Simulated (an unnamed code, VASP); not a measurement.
**One calculation of Ta3WN2, two programs**

The input INCAR:

```
SYSTEM = Ta3WN2
PREC = Accurate
ENCUT = 600
EDIFF = 1E-6
ISMEAR = 0
SIGMA = 0.1
LREAL = .FALSE.
LASPH = .TRUE.
NELM = 100
ALGO = Normal
ISIF = 3
LWAVE = .FALSE.
LCHARG = .FALSE.
GGA = PE
IBRION = 2
NSW = 90
EDIFFG = -0.04
```

File KPOINTS:

```
regular mesh
0
G
  6 6 6
  0 0 0
```

Contents of POSCAR:

```
Ta3WN2
1.0
    2.4873549800      1.4360750700      3.9877638000
   -2.4873549800      1.4360750700      3.9877638000
    0.0000000000     -2.8721501400      3.9877638000
Ta W N
3 1 2
Direct
    0.5000000000      0.0000000000      0.0000000000
    0.0000000000      0.0000000000      0.5000000000
    0.0000000000      0.5000000000      0.0000000000
    0.0000000000      0.0000000000      0.0000000000
    0.3767787200      0.3767787200      0.3767787200
    0.6232212800      0.6232212800      0.6232212800
```

Input for the unnamed code:

```yaml
crystal:
  lattice:
    - [2.48735498, 1.43607507, 3.9877638]
    - [-2.48735498, 1.43607507, 3.9877638]
    - [0.0, -2.87215014, 3.9877638]
  atoms:
    - { symbol: Ta, position: [0.5, 0.0, 0.0] }
    - { symbol: Ta, position: [0.0, 0.0, 0.5] }
    - { symbol: Ta, position: [0.0, 0.5, 0.0] }
    - { symbol: W, position: [0.0, 0.0, 0.0] }
    - { symbol: "N", position: [0.37677872, 0.37677872, 0.37677872] }
    - { symbol: "N", position: [0.62322128, 0.62322128, 0.62322128] }
basis:
  ecutwfc: 420
kpoints:
  mp_grid: { grid: [6, 6, 6] }
hamiltonian:
  xc: pbe
scf:
  occupations: { method: gaussian, width: 0.1 }
  lower_state_search: "off"
output:
  forces: true
  stress: true
  eigenvalues: true
relax:
  adjacent_minimum: "off"
  f_tol: 0.04
  max_steps: 70
  cell: { stress_tol: 0.4 }
```

Change from the starting cell: species swapped into the Hf2Al3Au type (R-3m, No. 166).

Alike in both runs: task relaxation of cell and atoms; functional PBE; k mesh 6 × 6 × 6; occupations gaussian, width 0.1 eV; no spin polarisation.

```csv
,VASP,unnamed code
version,VASP 6.6.1,unnamed code
potentials or method,"VASP PAW PBE potentials, release 64 (Ta_pv, W_sv, N)","scalar-relativistic, plane waves, PAW"
plane-wave cutoff (eV),600,420
valence electrons in the cell,57,63
```

VASP gave:

| Item | Value |
| --- | --- |
| gap on the k mesh at the Fermi level, each at its own relaxed structure (eV) | none |
| relaxed volume (Å³/atom) | 22.42 |
| relaxed length of the cell vector where the two differ most in proportion (Å) | 5.179 |

Q: Estimate the unnamed code's values.

A: gap on the k mesh at the Fermi level, each at its own relaxed structure (eV): none; relaxed volume (Å³/atom): 22.67; relaxed length of the cell vector where the two differ most in proportion (Å): 5.188.

A gap of «none» marks a metal or a gap that the smearing closes. VASP's potentials hold 57 valence electrons a cell and the unnamed code's 63, so a difference there can come from the potentials and not from the codes.

Spin-orbit coupling is off throughout. Noted on VASP's run: the volume moved by over 15 %.

Time and hardware:

- unnamed code: 6.5 min of wall time on 1 thread of an Intel Xeon at 2.5 GHz (Skylake/Cascade Lake), started by `dft run input.yaml --threads 1 --pin off --max-ram 2560MiB --backend cpu --events-out ev --progress --plain --runs-dir out`.

Each run was timed once on a shared host, so it is rough. The unnamed code's time covers its whole relaxation, of 25 steps. The unnamed code was a development build.
